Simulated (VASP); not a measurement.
# AlRh (P1) in VASP: further runs, part 2 of 2

VASP 6.6.1. The steps go on from the part before.

## (5) Single point, LDA

This run uses another cell than the first one, of 13.26 Å³/atom, 1.005 times its volume.

Input file INCAR:

```
  ALGO = Normal
  EDIFF = 1E-6
  ENCUT = 500
  GGA_COMPAT = F
  ISIF = 2
  ISMEAR = 1
  LASPH = T
  LCHARG = F
  LREAL = F
  LWAVE = F
  NBANDS = 16
  NELM = 120
  PREC = Accurate
  SIGMA = 0.1
```

Input file KPOINTS:

```
k-points
0
Gamma
  7 7 7
```

Input file POSCAR:

```
AlRh
1.0
    2.9822739526      0.0000000000      0.0000000000
    0.0000000000      2.9822739526      0.0000000000
    0.0000000000      0.0000000000      2.9822739526
Al Rh
1 1
Direct
    0.0281400000      0.0348000000      0.9884900000
    0.5135800000      0.4083200000      0.4864700000
```

Potentials or basis: VASP PAW LDA potentials, release 64 (Al, Rh_pv).

On the command line:

```sh
$ cat potpaw_LDA.64/Al/POTCAR potpaw_LDA.64/Rh_pv/POTCAR > POTCAR
$ mpirun -np 1 vasp_std > vasp.out
```

OUTCAR:

```text
EDIFF = 1E-6
   ENCUT = 500
   ISIF = 2
   ISMEAR = 1
   LASPH = T
   LREAL = F
   NELM = 120
   PREC = Accurate

 ion  position               nearest neighbor table
   1  0.028  0.035  0.988-   2 2.35   2 2.36   2 2.41   2 2.42   2 2.79   2 2.80   2 2.84   2 2.84

   2  0.514  0.408  0.486-   1 2.35   1 2.36   1 2.41   1 2.42   1 2.79   1 2.80   1 2.84   1 2.84

  LATTYP: Found a simple cubic cell.
 ALAT       =     2.9822739526

  Lattice vectors:

 A1 = (   2.9822739526,   0.0000000000,   0.0000000000)
 A2 = (   0.0000000000,   2.9822739526,   0.0000000000)
 A3 = (   0.0000000000,   0.0000000000,   2.9822739526)

Analysis of symmetry for initial positions (statically):
=====================================================================
 Subroutine PRICEL returns:
 Original cell was already a primitive cell.

 Routine SETGRP: Setting up the symmetry group for a
 simple cubic supercell.

 Subroutine GETGRP returns: Found  1 space group operations
 (whereof  1 operations were pure point group operations)
 out of a pool of 48 trial point group operations.

The static configuration has the point symmetry C_1 .

Analysis of symmetry for dynamics (positions and initial velocities):
=====================================================================
 Subroutine PRICEL returns:
 Original cell was already a primitive cell.

 Routine SETGRP: Setting up the symmetry group for a
 simple cubic supercell.

 Subroutine GETGRP returns: Found  1 space group operations
 (whereof  1 operations were pure point group operations)
 out of a pool of 48 trial point group operations.

The dynamic configuration has the point symmetry C_1 .

 Subroutine INISYM returns: Found  1 space group operations
 (whereof  1 operations are pure point group operations),
 and found     1 'primitive' translations

----------------------------------------------------------------------------------------

[... 105 lines left out ...]
   EMIN   =  10.00;   EMAX   =-10.00  energy-range for DOS
   EFERMI =   0.00;   METHOD = LEGACY
   ISMEAR =     1;   SIGMA  =   0.10  broadening in eV -4-tet -1-fermi 0-gaus
   EFERMI_NEDOS =   21; number of points for ismear=-14 and -15
   IALGO  =     38    algorithm
   IMIX   =      4    mixing-type and parameters
     AMIX     =   0.40;   BMIX     =  1.00
     AMIX_MAG =   1.60;   BMIX_MAG =  1.00
  volume/ion in A,a.u.               =      13.26        89.50
  Fermi-wavevector in a.u.,A,eV,Ry     =   1.438638  2.718631 28.159688  2.069679
  Thomas-Fermi vector in A             =   2.557582
   LORBIT       =      0    0 simple, 1 ext, 2 COOP (PROOUT), +10 PAW based schemes
   GGA     = CA    functional components
   LHFCALC =     F    Hartree Fock is set to
   AEXX    =    0.0000 exact exchange contribution
   IVDW    =     0    specifies the selected vdW correction
   LEPSILON=     F    determine dielectric tensor
   LRPA    =     F    only Hartree local field effects (RPA)
 non-spin polarized calculation
 Methfessel and Paxton  Order N= 1 SIGMA  =   0.10
  energy-cutoff  :      500.00
  volume of cell :       26.52
 maximum number of plane-waves:       691
 NGX is ok and might be reduce to    24
   NGX = 11   NGY = 11   NGZ = 11

 number of electron      18.0000006 magnetization

 Free energy of the ion-electron system (eV)
  ---------------------------------------------------
  ext. energy  EPLUGINS =         0.00000000
  ---------------------------------------------------
  free energy    TOTEN  =       -14.65474936 eV

  energy without entropy =      -14.65431607  energy(sigma->0) =      -14.65460493

 E-fermi :  11.2178     XC(G=0): -12.8187

 val. band max:       11.2083094181   @ k =   0.2857  -0.4286   0.4286
 cond. band min:      11.5507139413   @ k =   0.0000   0.0000   0.4286
 fundamental gap:      0.3424045231
 Fermi energy:        11.2177713549

 k-point     1 :       0.0000    0.0000    0.0000
  band No.  band energies     occupation
      1     -35.2377      2.00000
      2     -35.2366      2.00000
      3     -35.1321      2.00000
      4       0.6011      2.00000
      5       6.1577      2.00000
      6       6.3260      2.00000
[... 433 lines left out ...]
      3     -35.1220      2.00000
      4       2.4095      2.00000
      5       6.4788      2.00000
      6       6.7948      2.00000
[... 8 lines left out ...]
     15      24.6918      0.00000
     16      26.4878      0.00000

 [... further k-points ...]
[... 5 lines left out ...]
  --------------------------------------------------------------------------------------
  -------------------------------------------------------------------------------------
  Total        0.9445445     -0.1038374      0.9698670      0.4285231      0.0596717      0.0096996
  in kB       57.0545656     -6.2722260     58.5841537     25.8846439      3.6044297      0.5858966
  external PRESSURE =      36.4554978 kB  Pullay stress =       0.0000000 kB

 VOLUME and BASIS-vectors are now :
 -----------------------------------------------------------------------------
  energy-cutoff  :      500.00
  volume of cell :       26.52
      direct lattice vectors                 reciprocal lattice vectors
     2.982273953  0.000000000  0.000000000     0.335314601  0.000000000  0.000000000
     0.000000000  2.982273953  0.000000000     0.000000000  0.335314601  0.000000000
     0.000000000  0.000000000  2.982273953     0.000000000  0.000000000  0.335314601

 POSITION                                       TOTAL-FORCE (eV/Angst)
 -----------------------------------------------------------------------------------
      0.08392      0.10378      2.94795        -0.391540     -2.273617     -0.054870
      1.53164      1.21772      1.45079         0.391540      2.273617      0.054870
 -----------------------------------------------------------------------------------
    total drift:                               -0.000129      0.000535      0.000207

  FREE ENERGIE OF THE ION-ELECTRON SYSTEM (eV)
  ---------------------------------------------------
  free  energy   TOTEN  =       -14.6547493619 eV

  energy  without entropy=      -14.6543160717  energy(sigma->0) =      -14.65460493
```

OSZICAR:

```text
N       E                     dE             d eps       ncg     rms          rms(c)
DAV:   1     0.128106771023E+03    0.12811E+03   -0.10353E+04  5640   0.109E+03
DAV:   2    -0.130936973984E+02   -0.14120E+03   -0.13544E+03  6328   0.316E+02
DAV:   3    -0.152096870971E+02   -0.21160E+01   -0.21132E+01  6776   0.418E+01
DAV:   4    -0.152240429054E+02   -0.14356E-01   -0.14355E-01  6696   0.360E+00
DAV:   5    -0.152242692418E+02   -0.22634E-03   -0.22634E-03  6856   0.446E-01    0.104E+01
DAV:   6    -0.147782212753E+02    0.44605E+00   -0.18838E+00  5864   0.156E+01    0.252E+00
DAV:   7    -0.146804196848E+02    0.97802E-01   -0.22910E-01  6264   0.562E+00    0.224E+00
DAV:   8    -0.146554537043E+02    0.24966E-01   -0.30148E-02  6776   0.137E+00    0.296E-01
DAV:   9    -0.146548012535E+02    0.65245E-03   -0.12450E-03  6888   0.356E-01    0.117E-01
DAV:  10    -0.146547522022E+02    0.49051E-04   -0.14444E-04  6808   0.104E-01    0.483E-02
DAV:  11    -0.146547494478E+02    0.27543E-05   -0.14581E-05  6632   0.530E-02    0.683E-03
DAV:  12    -0.146547493619E+02    0.85941E-07   -0.51559E-07  3840   0.108E-02
   1 F= -.14654749E+02 E0= -.14654605E+02  d E =-.433290E-03
```

stdout:

```text
POSCAR found type information on POSCAR AlRh
 POSCAR found :  2 types and       2 ions
 scaLAPACK will be used
 LDA part: xc-table for (Slater(with rela. corr.)+CA(PZ))
 , standard interpolation
 POSCAR, INCAR and KPOINTS ok, starting setup
 FFT: planning ... GRIDC
 FFT: planning ... GRID_SOFT
 FFT: planning ... GRID
 WAVECAR not read
 entering main loop
```

Wall time 49 s (1 thread of Intel Xeon 6975P-C, shared host); peak memory 0.18 GiB.

Results:

```yaml
Free_energy: -14.6547 eV
Pressure: 3.6 GPa
Largest_force: 2.308 eV/Å
Band_gap_on_the_k_mesh: zero (band 9 reaches 12.40 eV, above the bottom of band 10 at 11.12 eV)
```

Forces in eV/Å, atoms in the order of the input:
```
Al  -0.392 -2.274 -0.055
Rh   0.392  2.274  0.055
```

Caveat: forces of over 1 eV/Å act on the atoms, so gaps and moduli don't describe the material at rest.

## (6) Overview

```tsv
cell	gap on the mesh (eV)	pressure (GPa)	largest force (eV/Å)
a = 2.977 Å, 2 atoms	none	4.8	2.36
a = 2.972 Å, 2 atoms	none	5.9	2.40
a = 2.982 Å, 2 atoms	none	3.6	2.31
```

Alike in all rows: task single point; level LDA; potentials or basis VASP PAW LDA potentials, release 64 (Al, Rh_pv); no spin polarisation; k mesh 7 × 7 × 7; cutoff (eV) 500; smearing methfessel-paxton 0.1 eV.

Caveats: forces of over 1 eV/Å act on the atoms, so gaps and moduli don't describe the material at rest.

Absolute energies hang on the potentials; compare differences alone.
